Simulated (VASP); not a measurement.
# KLaMgWO6 (F-43m) in VASP: single point with PBE0

Aim: the single point of KLaMgWO6 with PBE0.

All numbers are computed with VASP 6.6.1; they aren't measurements. Logs are shortened: lines on timing, memory, paths and dates and some standing lists are left out, and cuts for length are marked.

### Step 1. The cell of the first run

It takes space group F-43m (No. 216, cubic). Conventional cell: a = 7.895 Å, b = 7.895 Å, c = 7.895 Å, α = 90.00°, β = 90.00°, γ = 90.00°. K (site symmetry -43m) has 12 O at 2.79 Å and 4 Mg at 3.42 Å and 4 W at 3.42 Å within 3.7 Å. La (site symmetry -43m) has 12 O at 2.79 Å and 4 Mg at 3.42 Å and 4 W at 3.42 Å within 3.7 Å. Within 2.7 Å of Mg (site symmetry -43m) lie 6 O at 2.04 Å. W (site symmetry -43m) has 6 O at 1.91 Å within 2.5 Å. O (site symmetry 2mm) has 1 W at 1.91 Å and 1 Mg at 2.04 Å within 2.5 Å.

### Step 2. Single point, PBE0

Contents of POSCAR:

```
KLaMgWO6
1.0
    0.0000000000      3.9476506011      3.9476506011
    3.9476506011      0.0000000000      3.9476506011
    3.9476506011      3.9476506011      0.0000000000
K La Mg W O
1 1 1 1 6
Direct
    0.7500000000      0.7500000000      0.7500000000
    0.2500000000      0.2500000000      0.2500000000
    0.0000000000      0.0000000000      0.0000000000
    0.5000000000      0.5000000000      0.5000000000
    0.7420464921      0.2579535079      0.2579535079
    0.2579535079      0.7420464921      0.7420464921
    0.7420464921      0.7420464921      0.2579535079
    0.2579535079      0.2579535079      0.7420464921
    0.2579535079      0.7420464921      0.2579535079
    0.7420464921      0.2579535079      0.7420464921
```

Contents of INCAR.step1:

```
SYSTEM = KLaMgWO6
PREC = Accurate
ENCUT = 520
EDIFF = 1E-5
ISMEAR = 0
SIGMA = 0.01
LREAL = .False.
LASPH = .True.
NELM = 80
ALGO = Normal
ISIF = 2
LWAVE = .True.
LCHARG = .False.
GGA = PE
NBANDS = 47
KPAR = 4
```

Contents of INCAR.step2:

```
SYSTEM = KLaMgWO6
PREC = Accurate
ENCUT = 520
EDIFF = 1E-7
ISMEAR = 0
SIGMA = 0.01
LREAL = .False.
LASPH = .True.
NELM = 80
ALGO = Normal
ISIF = 2
LWAVE = .False.
LCHARG = .False.
GGA = PE
LHFCALC = .True.
AEXX = 0.25
PRECFOCK = Fast
ISTART = 1
NBANDS = 47
KPAR = 4
```

Contents of KPOINTS:

```
regular mesh
0
Gamma
  4 4 4
  0 0 0
```

Potentials or basis: VASP PAW PBE potentials, release 64 (K_sv, La, Mg, W_sv, O).

The run is started by

```console
$ cat potpaw_PBE.64/K_sv/POTCAR potpaw_PBE.64/La/POTCAR potpaw_PBE.64/Mg/POTCAR potpaw_PBE.64/W_sv/POTCAR potpaw_PBE.64/O/POTCAR > POTCAR
$ cp INCAR.step1 INCAR
$ mpirun -np 4 vasp_std > vasp.out
$ cp INCAR.step2 INCAR
$ mpirun -np 4 vasp_std > vasp.out
```

OUTCAR:

```text
SYSTEM = KLaMgWO6
   PREC = Accurate
   ENCUT = 520
   EDIFF = 1E-7
   ISMEAR = 0
   LREAL = .False.
   LASPH = .True.
   NELM = 80
   ISIF = 2
   GGA = PE
   LHFCALC = .True.
   AEXX = 0.25
   PRECFOCK = Fast
   ISTART = 1

 ion  position               nearest neighbor table
   1  0.750  0.750  0.750-   7 2.79   8 2.79   9 2.79   5 2.79   8 2.79  10 2.79   5 2.79   6 2.79
                             9 2.79   6 2.79   7 2.79  10 2.79   3 3.42   4 3.42   4 3.42   4 3.42
   2  0.250  0.250  0.250-   8 2.79   8 2.79   9 2.79   6 2.79   5 2.79  10 2.79   6 2.79   7 2.79
                             9 2.79   5 2.79   7 2.79  10 2.79   4 3.42   3 3.42   3 3.42   4 3.42
   3  0.000  0.000  0.000-   5 2.04   6 2.04   7 2.04   8 2.04   9 2.04  10 2.04   1 3.42   1 3.42
                             1 3.42   2 3.42   1 3.42   2 3.42   2 3.42   2 3.42
   4  0.500  0.500  0.500-   5 1.91   6 1.91   7 1.91   8 1.91   9 1.91  10 1.91   2 3.42   2 3.42
                             1 3.42   2 3.42   2 3.42   1 3.42   1 3.42   1 3.42
   5  0.742  0.258  0.258-   4 1.91   3 2.04   2 2.79   2 2.79   1 2.79   1 2.79
   6  0.258  0.742  0.742-   4 1.91   3 2.04   1 2.79   2 2.79   2 2.79   1 2.79
   7  0.742  0.742  0.258-   4 1.91   3 2.04   1 2.79   2 2.79   2 2.79   1 2.79
   8  0.258  0.258  0.742-   4 1.91   3 2.04   2 2.79   2 2.79   1 2.79   1 2.79
   9  0.258  0.742  0.258-   4 1.91   3 2.04   2 2.79   2 2.79   1 2.79   1 2.79
  10  0.742  0.258  0.742-   4 1.91   3 2.04   1 2.79   2 2.79   2 2.79   1 2.79

  LATTYP: Found a face centered cubic cell.
 ALAT       =     7.8953012022

  Lattice vectors:

 A1 = (   0.0000000000,   3.9476506011,   3.9476506011)
 A2 = (   3.9476506011,   0.0000000000,   3.9476506011)
 A3 = (   3.9476506011,   3.9476506011,   0.0000000000)

Analysis of symmetry for initial positions (statically):
=====================================================================
 Subroutine PRICEL returns:
 Original cell was already a primitive cell.

 Routine SETGRP: Setting up the symmetry group for a
 face centered cubic supercell.

 Subroutine GETGRP returns: Found 24 space group operations
 (whereof 24 operations were pure point group operations)
 out of a pool of 48 trial point group operations.

The static configuration has the point symmetry T_d .

Analysis of symmetry for dynamics (positions and initial velocities):
=====================================================================
 Subroutine PRICEL returns:
 Original cell was already a primitive cell.

 Routine SETGRP: Setting up the symmetry group for a
 face centered cubic supercell.

 Subroutine GETGRP returns: Found 24 space group operations
 (whereof 24 operations were pure point group operations)
 out of a pool of 48 trial point group operations.

The dynamic configuration has the point symmetry T_d .

 Subroutine INISYM returns: Found 24 space group operations
 (whereof 24 operations are pure point group operations),
 and found     1 'primitive' translations

----------------------------------------------------------------------------------------

                                     Primitive cell

  volume of cell :     123.0399

  direct lattice vectors                    reciprocal lattice vectors
     0.000000000  3.947650601  3.947650601    -0.126657612  0.126657612  0.126657612
     3.947650601  0.000000000  3.947650601     0.126657612 -0.126657612  0.126657612
     3.947650601  3.947650601  0.000000000     0.126657612  0.126657612 -0.126657612

  length of vectors
     5.582821020  5.582821020  5.582821020     0.219377420  0.219377420  0.219377420

  position of ions in fractional coordinates (direct lattice)
     0.750000000  0.750000000  0.750000000
     0.250000000  0.250000000  0.250000000
     0.000000000  0.000000000  0.000000000
     0.500000000  0.500000000  0.500000000
     0.742046492  0.257953508  0.257953508
     0.257953508  0.742046492  0.742046492
     0.742046492  0.742046492  0.257953508
     0.257953508  0.257953508  0.742046492
     0.257953508  0.742046492  0.257953508
     0.742046492  0.257953508  0.742046492

  ion indices of the primitive-cell ions
   primitive index   ion index
                 1           1
                 2           2
                 3           3
                 4           4
                 5           5
                 6           6
                 7           7
                 8           8
                 9           9
                10          10

----------------------------------------------------------------------------------------

 KPOINTS: regular mesh

Automatic generation of k-mesh.
 Grid dimensions read from file:
 generate k-points for:    4    4    4

 Generating k-lattice:

  Cartesian coordinates                     Fractional coordinates (reciprocal lattice)
    -0.031664403  0.031664403  0.031664403     0.250000000  0.000000000  0.000000000
     0.031664403 -0.031664403  0.031664403     0.000000000  0.250000000  0.000000000
     0.031664403  0.031664403 -0.031664403     0.000000000  0.000000000  0.250000000

  Length of vectors
     0.054844355  0.054844355  0.054844355

  Shift w.r.t. Gamma in fractional coordinates (k-lattice)
     0.000000000  0.000000000  0.000000000

 Subroutine IBZKPT returns following result:
 ===========================================

 Found      8 irreducible k-points:

 Following reciprocal coordinates:
            Coordinates               Weight
  0.000000  0.000000  0.000000      1.000000
  0.250000  0.000000  0.000000      8.000000
  0.500000  0.000000  0.000000      4.000000
  0.250000  0.250000  0.000000      6.000000
  0.500000  0.250000  0.000000     24.000000
 -0.250000  0.250000  0.000000     12.000000
  0.500000  0.500000  0.000000      3.000000
 -0.250000  0.500000  0.250000      6.000000
   k-points           NKPTS =      8   k-points in BZ     NKDIM =     64   number of bands    NBANDS=     47
   number of dos      NEDOS =    301   number of ions     NIONS =     10
   total plane-waves  NPLWV =  74088
   dimension x,y,z NGX =    42 NGY =   42 NGZ =   42
   dimension x,y,z NGXF=    84 NGYF=   84 NGZF=   84
   ions per type =               1   1   1   1   6
   NGX,Y,Z   is equivalent  to a cutoff of  12.51, 12.51, 12.51 a.u.
   NGXF,Y,Z  is equivalent  to a cutoff of  25.01, 25.01, 25.01 a.u.
 SYSTEM =  KLaMgWO6
   PREC   = accura    normal or accurate (medium, high low for compatibility)
   ISTART =      1    job   : 0-new  1-cont  2-samecut
   ICHARG =      0    charge: 1-file 2-atom 10-const
   ISPIN  =      1    spin polarized calculation?
   LNONCOLLINEAR =      F non collinear calculations
   LSORBIT =      F    spin-orbit coupling
   LASPH  =      T    aspherical Exc in radial PAW
   ENCUT  =  520.0 eV  38.22 Ry    6.18 a.u.  10.38 10.38 10.38*2*pi/ulx,y,z
   NELM   =     80;   NELMIN=  2; NELMDL=  0     # of ELM steps
   EDIFF  = 0.1E-06   stopping-criterion for ELM
   LREAL  =      F    real-space projection
   EDIFFG = 0.1E-05   stopping-criterion for IOM
   NSW    =      0    number of steps for IOM
   IBRION =     -1    ionic relax: 0-MD 1-quasi-New 2-CG
   NFREE  =      0    steps in history (QN), initial steepest desc. (CG)
   ISIF   =      2    stress and relaxation
   ISYM   =      3    0-nonsym 1-usesym 2-fastsym
   POTIM  = 0.5000    time-step for ionic-motion
   TEBEG  =    0.0;   TEEND  =   0.0 temperature during run
   PSTRESS=    0.0 pullay stress
   NELECT =      72.0000    total number of electrons
   NUPDOWN=      -1.0000    fix difference up-down
   EMIN   =  10.00;   EMAX   =-10.00  energy-range for DOS
   EFERMI =   0.00;   METHOD = LEGACY
   ISMEAR =     0;   SIGMA  =   0.01  broadening in eV -4-tet -1-fermi 0-gaus
   EFERMI_NEDOS =   21; number of points for ismear=-14 and -15
   IALGO  =     38    algorithm
   IMIX   =      1    mixing-type and parameters
     AMIX     =   0.40;   BMIX     =  1.00
     AMIX_MAG =   1.60;   BMIX_MAG =  1.00
  volume/ion in A,a.u.               =      12.30        83.03
  Fermi-wavevector in a.u.,A,eV,Ry     =   1.369316  2.587632 25.511275  1.875026
  Thomas-Fermi vector in A             =   2.495202
   LORBIT       =      0    0 simple, 1 ext, 2 COOP (PROOUT), +10 PAW based schemes
   GGA     = PE    functional components
   LHFCALC =     T    Hartree Fock is set to
   PRECFOCK=fast      Normal, Fast or Accurate (Low or Medium for compatibility)
   ENCUT4O =  -1.0   cutoff for four orbital integrals eV
   NKREDX  =     1    reduce k-point grid by
   NKREDY  =     1    reduce k-point grid by
   NKREDZ  =     1    reduce k-point grid by
   AEXX    =    0.2500 exact exchange contribution
   HFSCREEN=    0.0000 screening length (either q_TF or 0.3 A-1)
   HFSCREENC=   0.0000 screening length for correlation (either q_TF or 0.3 A-1)
   ENCUTFOCK=  -1.0 apply spherical cutoff to Coloumb kernel
   IVDW    =     0    specifies the selected vdW correction
   LEPSILON=     F    determine dielectric tensor
   LRPA    =     F    only Hartree local field effects (RPA)
 non-spin polarized calculation
 Gauss-broadening in eV      SIGMA  =   0.01
  energy-cutoff  :      520.00
  volume of cell :      123.04
 maximum number of plane-waves:      3329
 NGX is ok and might be reduce to    42

 number of electron      71.9999989 magnetization

 Free energy of the ion-electron system (eV)
  ---------------------------------------------------
  ext. energy  EPLUGINS =         0.00000000
  ---------------------------------------------------
  free energy    TOTEN  =       -96.44513112 eV

  energy without entropy =      -96.44513112  energy(sigma->0) =      -96.44513112

 E-fermi :   3.3041     XC(G=0):  -8.6779

 val. band max:        3.0305985822   @ k =   0.0000   0.0000   0.0000
 cond. band min:       7.9448404864   @ k =   0.5000   0.5000   0.0000
 fundamental gap:      4.9142419042
 Fermi energy:         3.3040653973

 k-point     1 :       0.0000    0.0000    0.0000
  band No.  band energies     occupation
      1     -75.1337      2.00000
      2     -37.8750      2.00000
      3     -37.8750      2.00000
      4     -37.8750      2.00000
      5     -30.3344      2.00000
      6     -26.0713      2.00000
[... 389 lines left out ...]
     46      10.4497      0.00000
     47      11.6098      0.00000

------------------------ aborting loop because EDIFF is reached ----------------------------------------

  FORCE on cell =-STRESS in cart. coord.  units (eV):
  Direction    XX          YY          ZZ          XY          YZ          ZX
  --------------------------------------------------------------------------------------
  -------------------------------------------------------------------------------------
  Total       -0.5228330     -0.5228330     -0.5228330      0.0000000      0.0000000      0.0000000
  in kB       -6.8081235     -6.8081235     -6.8081235      0.0000000      0.0000000      0.0000000
  external PRESSURE =      -6.8081235 kB  Pullay stress =       0.0000000 kB

 VOLUME and BASIS-vectors are now :
 -----------------------------------------------------------------------------
  energy-cutoff  :      520.00
  volume of cell :      123.04
      direct lattice vectors                 reciprocal lattice vectors
     0.000000000  3.947650601  3.947650601    -0.126657612  0.126657612  0.126657612
     3.947650601  0.000000000  3.947650601     0.126657612 -0.126657612  0.126657612
     3.947650601  3.947650601  0.000000000     0.126657612  0.126657612 -0.126657612

 POSITION                                       TOTAL-FORCE (eV/Angst)
 -----------------------------------------------------------------------------------
      5.92148      5.92148      5.92148        -0.000000     -0.000000     -0.000000
      1.97383      1.97383      1.97383        -0.000000     -0.000000     -0.000000
      0.00000      0.00000      0.00000         0.000000     -0.000000      0.000000
      3.94765      3.94765      3.94765         0.000000     -0.000000      0.000000
      2.03662      3.94765      3.94765         0.160569     -0.000000      0.000000
      5.85868      3.94765      3.94765        -0.160569     -0.000000      0.000000
      3.94765      3.94765      5.85868         0.000000     -0.000000     -0.160569
      3.94765      3.94765      2.03662         0.000000     -0.000000      0.160569
      3.94765      2.03662      3.94765         0.000000      0.160569      0.000000
      3.94765      5.85868      3.94765         0.000000     -0.160569      0.000000
 -----------------------------------------------------------------------------------
    total drift:                                0.000002     -0.000006     -0.000001

  FREE ENERGIE OF THE ION-ELECTRON SYSTEM (eV)
  ---------------------------------------------------
  free  energy   TOTEN  =       -96.4451311213 eV

  energy  without entropy=      -96.4451311213  energy(sigma->0) =      -96.44513112
```

Wall time 59 min (4 MPI ranks of Intel Xeon Platinum 8488C (Sapphire Rapids), shared host); peak memory 0.33 GiB.

What came out:

| Item | Value |
| --- | --- |
| Free energy | -96.4451 eV |
| Pressure | -0.7 GPa |
| Largest force | 0.161 eV/Å |
| Band gap on the k mesh | 4.91 eV (least direct gap 4.97 eV) |

Forces in eV/Å, atoms in the order of the input:
```
K    0.000  0.000  0.000
La   0.000  0.000  0.000
Mg   0.000  0.000  0.000
W    0.000  0.000  0.000
O    0.161  0.000  0.000
O   -0.161  0.000  0.000
O    0.000  0.000 -0.161
O    0.000  0.000  0.161
O    0.000  0.161  0.000
O    0.000 -0.161  0.000
```

Levels at points of the mesh, in eV from the valence-band top:
```
           k point  band 33  band 34  band 35  band 36  band 37  band 38  band 39  band 40
(0.00, 0.00, 0.00)    -0.53     0.00     0.00     0.00     5.05     5.05     5.05     6.61
(0.50, 0.00, 0.00)    -0.89    -0.65    -0.65    -0.41     5.55     5.56     5.56     7.20
(0.50, 0.50, 0.00)    -1.51    -0.87    -0.87    -0.05     4.91     6.36     6.36     7.16
```

Caveat: the PAW data sets were made with another functional, which shifts forces and pressure a little; spin-orbit coupling is left out, which moves the levels of the heavy elements.
